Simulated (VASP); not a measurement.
# K2CS3 (Pmmm) in VASP: single point with PBE

Aim: the single point of K2CS3 with PBE.

Program: VASP 6.6.1. These are calculated values, not measurements. Logs are shortened: lines on timing, memory, paths and dates and some standing lists are left out, and cuts for length are marked.

**1. The cell of the first run**

The structure is orthorhombic, space group Pmmm (No. 47). The conventional cell has a = 5.356 Å, b = 5.356 Å, c = 10.712 Å, α = 90.00°, β = 90.00°, γ = 90.00°. K (site symmetry mmm) has 2 S at 2.68 Å within 3.5 Å. Within 3.5 Å of K (site symmetry mmm) lie 4 S at 2.68 Å and 2 C at 2.68 Å. C (site symmetry mmm) has 2 K at 2.68 Å within 3.5 Å. Within 3.5 Å of S (site symmetry mmm) lie 2 K at 2.68 Å. S (site symmetry mm2) has 2 K at 2.68 Å within 3.5 Å.

**2. Single point, PBE (atoms taken out)**

Input file INCAR:

```
SYSTEM = K2CS3
PREC = Accurate
ENCUT = 600
EDIFF = 1E-6
ISMEAR = 0
SIGMA = 0.1
LREAL = .False.
LASPH = .True.
NELM = 120
ALGO = Normal
ISIF = 2
LWAVE = .False.
LCHARG = .False.
GGA = PE
NBANDS = 29
GGA_COMPAT = .False.
```

Input file KPOINTS:

```
Automatic mesh
0
Gamma
  4 4 2
  0 0 0
```

Input file POSCAR:

```
K2CS3
1.0
    5.3561234500      0.0000000000      0.0000000000
    0.0000000000      5.3561234500      0.0000000000
    0.0000000000      0.0000000000     10.7122468900
K C S
2 1 3
Direct
    0.0000000000      0.0000000000      0.0000000000
    0.0000000000      0.0000000000      0.5000000000
    0.5000000000      0.0000000000      0.5000000000
    0.0000000000      0.5000000000      0.5000000000
    0.0000000000      0.0000000000      0.2500000000
    0.0000000000      0.0000000000      0.7500000000
```

Potentials or basis: VASP PAW PBE potentials, release 64 (K_sv, C, S).

On the command line:

```console
cat potpaw_PBE.64/K_sv/POTCAR potpaw_PBE.64/C/POTCAR potpaw_PBE.64/S/POTCAR > POTCAR
mpirun -np 1 vasp_std > vasp.out
```

OUTCAR:

```text
SYSTEM = K2CS3
   PREC = Accurate
   ENCUT = 600
   EDIFF = 1E-6
   ISMEAR = 0
   LREAL = .False.
   LASPH = .True.
   NELM = 120
   ISIF = 2
   GGA = PE

 ion  position               nearest neighbor table
   1  0.000  0.000  0.000-   5 2.68   6 2.68
   2  0.000  0.000  0.500-   5 2.68   6 2.68   3 2.68   4 2.68   4 2.68   3 2.68
   3  0.500  0.000  0.500-   2 2.68   2 2.68
   4  0.000  0.500  0.500-   2 2.68   2 2.68
   5  0.000  0.000  0.250-   1 2.68   2 2.68
   6  0.000  0.000  0.750-   1 2.68   2 2.68

  LATTYP: Found a simple tetragonal cell.
 ALAT       =     5.3561234500
 C/A-ratio  =     1.9999999981

  Lattice vectors:

 A1 = (   5.3561234500,   0.0000000000,   0.0000000000)
 A2 = (   0.0000000000,   5.3561234500,   0.0000000000)
 A3 = (   0.0000000000,   0.0000000000,  10.7122468900)

Analysis of symmetry for initial positions (statically):
=====================================================================
 Subroutine PRICEL returns:
 Original cell was already a primitive cell.

 Routine SETGRP: Setting up the symmetry group for a
 simple tetragonal supercell.

 Subroutine GETGRP returns: Found  8 space group operations
 (whereof  8 operations were pure point group operations)
 out of a pool of 16 trial point group operations.

The static configuration has the point symmetry D_2h.

Analysis of symmetry for dynamics (positions and initial velocities):
=====================================================================
 Subroutine PRICEL returns:
 Original cell was already a primitive cell.

 Routine SETGRP: Setting up the symmetry group for a
 simple tetragonal supercell.

 Subroutine GETGRP returns: Found  8 space group operations
 (whereof  8 operations were pure point group operations)
 out of a pool of 16 trial point group operations.

The dynamic configuration has the point symmetry D_2h.

 Subroutine INISYM returns: Found  8 space group operations
 (whereof  8 operations are pure point group operations),
 and found     1 'primitive' translations

----------------------------------------------------------------------------------------

                                     Primitive cell

  volume of cell :     307.3136

  direct lattice vectors                    reciprocal lattice vectors
     5.356123450  0.000000000  0.000000000     0.186702194  0.000000000  0.000000000
     0.000000000  5.356123450  0.000000000     0.000000000  0.186702194  0.000000000
     0.000000000  0.000000000 10.712246890     0.000000000  0.000000000  0.093351097

  length of vectors
     5.356123450  5.356123450 10.712246890     0.186702194  0.186702194  0.093351097

  position of ions in fractional coordinates (direct lattice)
     0.000000000  0.000000000  0.000000000
     0.000000000  0.000000000  0.500000000
     0.500000000  0.000000000  0.500000000
     0.000000000  0.500000000  0.500000000
     0.000000000  0.000000000  0.250000000
     0.000000000  0.000000000  0.750000000

  ion indices of the primitive-cell ions
   primitive index   ion index
                 1           1
                 2           2
                 3           3
                 4           4
                 5           5
                 6           6

----------------------------------------------------------------------------------------

 KPOINTS: Automatic mesh

Automatic generation of k-mesh.
 Grid dimensions read from file:
 generate k-points for:    4    4    2

 Generating k-lattice:

  Cartesian coordinates                     Fractional coordinates (reciprocal lattice)
     0.046675549  0.000000000  0.000000000     0.250000000  0.000000000  0.000000000
     0.000000000  0.046675549  0.000000000     0.000000000  0.250000000  0.000000000
     0.000000000  0.000000000  0.046675549     0.000000000  0.000000000  0.500000000

  Length of vectors
     0.046675549  0.046675549  0.046675549

  Shift w.r.t. Gamma in fractional coordinates (k-lattice)
     0.000000000  0.000000000  0.000000000

 Subroutine IBZKPT returns following result:
 ===========================================

 Found     18 irreducible k-points:

 Following reciprocal coordinates:
            Coordinates               Weight
  0.000000  0.000000  0.000000      1.000000
  0.250000  0.000000  0.000000      2.000000
  0.000000  0.250000  0.000000      2.000000
  0.500000  0.000000  0.000000      1.000000
  0.000000  0.500000  0.000000      1.000000
  0.250000  0.250000  0.000000      4.000000
[... 10 lines left out ...]
 -0.250000  0.500000  0.500000      2.000000
  0.500000  0.500000  0.500000      1.000000
   k-points           NKPTS =     18   k-points in BZ     NKDIM =     18   number of bands    NBANDS=     29
   number of dos      NEDOS =    301   number of ions     NIONS =      6
   total plane-waves  NPLWV = 207360
   dimension x,y,z NGX =    48 NGY =   48 NGZ =   90
   dimension x,y,z NGXF=    96 NGYF=   96 NGZF=  180
   ions per type =               2   1   3
   NGX,Y,Z   is equivalent  to a cutoff of  14.90, 14.90, 13.97 a.u.
   NGXF,Y,Z  is equivalent  to a cutoff of  29.80, 29.80, 27.93 a.u.
 SYSTEM =  K2CS3
   PREC   = accura    normal or accurate (medium, high low for compatibility)
   ISTART =      0    job   : 0-new  1-cont  2-samecut
   ICHARG =      2    charge: 1-file 2-atom 10-const
   ISPIN  =      1    spin polarized calculation?
   LNONCOLLINEAR =      F non collinear calculations
   LSORBIT =      F    spin-orbit coupling
   LASPH  =      T    aspherical Exc in radial PAW
   ENCUT  =  600.0 eV  44.10 Ry    6.64 a.u.  10.70 10.70 21.40*2*pi/ulx,y,z
   NELM   =    120;   NELMIN=  2; NELMDL= -5     # of ELM steps
   EDIFF  = 0.1E-05   stopping-criterion for ELM
   LREAL  =      F    real-space projection
   EDIFFG = 0.1E-04   stopping-criterion for IOM
   NSW    =      0    number of steps for IOM
   IBRION =     -1    ionic relax: 0-MD 1-quasi-New 2-CG
   NFREE  =      0    steps in history (QN), initial steepest desc. (CG)
   ISIF   =      2    stress and relaxation
   ISYM   =      2    0-nonsym 1-usesym 2-fastsym
   POTIM  = 0.5000    time-step for ionic-motion
   TEBEG  =    0.0;   TEEND  =   0.0 temperature during run
   PSTRESS=    0.0 pullay stress
   NELECT =      40.0000    total number of electrons
   NUPDOWN=      -1.0000    fix difference up-down
   EMIN   =  10.00;   EMAX   =-10.00  energy-range for DOS
   EFERMI =   0.00;   METHOD = LEGACY
   ISMEAR =     0;   SIGMA  =   0.10  broadening in eV -4-tet -1-fermi 0-gaus
   EFERMI_NEDOS =   21; number of points for ismear=-14 and -15
   IALGO  =     38    algorithm
   IMIX   =      4    mixing-type and parameters
     AMIX     =   0.40;   BMIX     =  1.00
     AMIX_MAG =   1.60;   BMIX_MAG =  1.00
  volume/ion in A,a.u.               =      51.22       345.64
  Fermi-wavevector in a.u.,A,eV,Ry     =   0.829661  1.567833  9.365409  0.688338
  Thomas-Fermi vector in A             =   1.942247
   LORBIT       =      0    0 simple, 1 ext, 2 COOP (PROOUT), +10 PAW based schemes
   GGA     = PE    functional components
   LHFCALC =     F    Hartree Fock is set to
   AEXX    =    0.0000 exact exchange contribution
   IVDW    =     0    specifies the selected vdW correction
   LEPSILON=     F    determine dielectric tensor
   LRPA    =     F    only Hartree local field effects (RPA)
 non-spin polarized calculation
 Gauss-broadening in eV      SIGMA  =   0.10
  energy-cutoff  :      600.00
  volume of cell :      307.31
 maximum number of plane-waves:     10284
 NGX is ok and might be reduce to    48

 number of electron      39.9999997 magnetization

 Free energy of the ion-electron system (eV)
  ---------------------------------------------------
  ext. energy  EPLUGINS =         0.00000000
  ---------------------------------------------------
  free energy    TOTEN  =       -11.72757431 eV

  energy without entropy =      -11.67604809  energy(sigma->0) =      -11.70181120

 E-fermi :  -2.5831     XC(G=0):  -5.3977

 val. band max:       -2.5951126073   @ k =   0.0000   0.0000   0.0000
 cond. band min:      -2.5827879833   @ k =   0.5000   0.0000   0.0000
 fundamental gap:      0.0123246240
 Fermi energy:        -2.5831012892

 k-point     1 :       0.0000    0.0000    0.0000
  band No.  band energies     occupation
      1     -32.0590      2.00000
      2     -30.1014      2.00000
      3     -15.8714      2.00000
      4     -15.6141      2.00000
      5     -15.6091      2.00000
      6     -14.2584      2.00000
[... 21 lines left out ...]
     28       3.6736      0.00000
     29       4.2354      0.00000

 k-point     2 :       0.2500    0.0000    0.0000
  band No.  band energies     occupation
      1     -32.0590      2.00000
      2     -30.1010      2.00000
      3     -15.8706      2.00000
      4     -15.6138      2.00000
      5     -15.6129      2.00000
      6     -14.2559      2.00000
[... 21 lines left out ...]
     28       4.1876      0.00000
     29       4.2798      0.00000

 k-point     3 :       0.0000    0.2500    0.0000
  band No.  band energies     occupation
      1     -32.0590      2.00000
      2     -30.1004      2.00000
      3     -15.8706      2.00000
      4     -15.6178      2.00000
      5     -15.6088      2.00000
      6     -14.4714      2.00000
[... 21 lines left out ...]
     28       4.0828      0.00000
     29       4.4763      0.00000

 k-point     4 :       0.5000    0.0000    0.0000
  band No.  band energies     occupation
      1     -32.0589      2.00000
      2     -30.1006      2.00000
      3     -15.8698      2.00000
      4     -15.6166      2.00000
      5     -15.6135      2.00000
      6     -14.2533      2.00000
[... 405 lines left out ...]
     28       4.1213      0.00000
     29       4.5272      0.00000

 k-point    17 :      -0.2500    0.5000    0.5000
  band No.  band energies     occupation
      1     -32.0588      2.00000
      2     -30.0990      2.00000
      3     -15.8558      2.00000
      4     -15.6212      2.00000
      5     -15.6122      2.00000
      6     -14.7452      2.00000
[... 21 lines left out ...]
     28       4.1145      0.00000
     29       4.5315      0.00000

 k-point    18 :       0.5000    0.5000    0.5000
  band No.  band energies     occupation
      1     -32.0587      2.00000
      2     -30.0986      2.00000
      3     -15.8551      2.00000
      4     -15.6209      2.00000
      5     -15.6159      2.00000
      6     -14.7420      2.00000
[... 21 lines left out ...]
     28       4.0097      0.00000
     29       4.4415      0.00000

------------------------ aborting loop because EDIFF is reached ----------------------------------------

  FORCE on cell =-STRESS in cart. coord.  units (eV):
  Direction    XX          YY          ZZ          XY          YZ          ZX
  --------------------------------------------------------------------------------------
  -------------------------------------------------------------------------------------
  Total       -0.4472252      3.1731199      6.0508587     -0.0000000      0.0000000      0.0000000
  in kB       -2.3316057     16.5430408     31.5461139     -0.0000000      0.0000000      0.0000000
  external PRESSURE =      15.2525163 kB  Pullay stress =       0.0000000 kB

 VOLUME and BASIS-vectors are now :
 -----------------------------------------------------------------------------
  energy-cutoff  :      600.00
  volume of cell :      307.31
      direct lattice vectors                 reciprocal lattice vectors
     5.356123450  0.000000000  0.000000000     0.186702194  0.000000000  0.000000000
     0.000000000  5.356123450  0.000000000     0.000000000  0.186702194  0.000000000
     0.000000000  0.000000000 10.712246890     0.000000000  0.000000000  0.093351097

 POSITION                                       TOTAL-FORCE (eV/Angst)
 -----------------------------------------------------------------------------------
      0.00000      0.00000      0.00000         0.000000      0.000000      0.000000
      0.00000      0.00000      5.35612         0.000000      0.000000      0.000000
      2.67806      0.00000      5.35612         0.000000      0.000000      0.000000
      0.00000      2.67806      5.35612         0.000000      0.000000      0.000000
      0.00000      0.00000      2.67806         0.000000      0.000000      0.567936
      0.00000      0.00000      8.03419         0.000000      0.000000     -0.567936
 -----------------------------------------------------------------------------------
    total drift:                                0.000000      0.000000     -0.000000

  FREE ENERGIE OF THE ION-ELECTRON SYSTEM (eV)
  ---------------------------------------------------
  free  energy   TOTEN  =       -11.7275743081 eV

  energy  without entropy=      -11.6760480918  energy(sigma->0) =      -11.70181120
```

It took 4.9 min on 1 thread of Intel Xeon 8481C, shared host; peak memory 0.56 GiB.

What came out:

- Free energy: -11.7276 eV
- Pressure: 1.5 GPa
- Largest force: 0.568 eV/Å
- Band gap on the k mesh: zero (bands 20 and 21 overlap by 0.22 eV)

Forces in eV/Å, atoms in the order of the input:
```
K    0.000  0.000  0.000
K    0.000  0.000  0.000
C    0.000  0.000  0.000
S    0.000  0.000  0.000
S    0.000  0.000  0.568
S    0.000  0.000 -0.568
```

Stress tensor (GPa, compression positive):
```
-0.23  0.00  0.00
 0.00  1.65  0.00
 0.00  0.00  3.15
```

Caveat: the cell differs from its parent crystal (atoms taken out); semilocal functionals underestimate gaps, and a narrow one can read as zero.
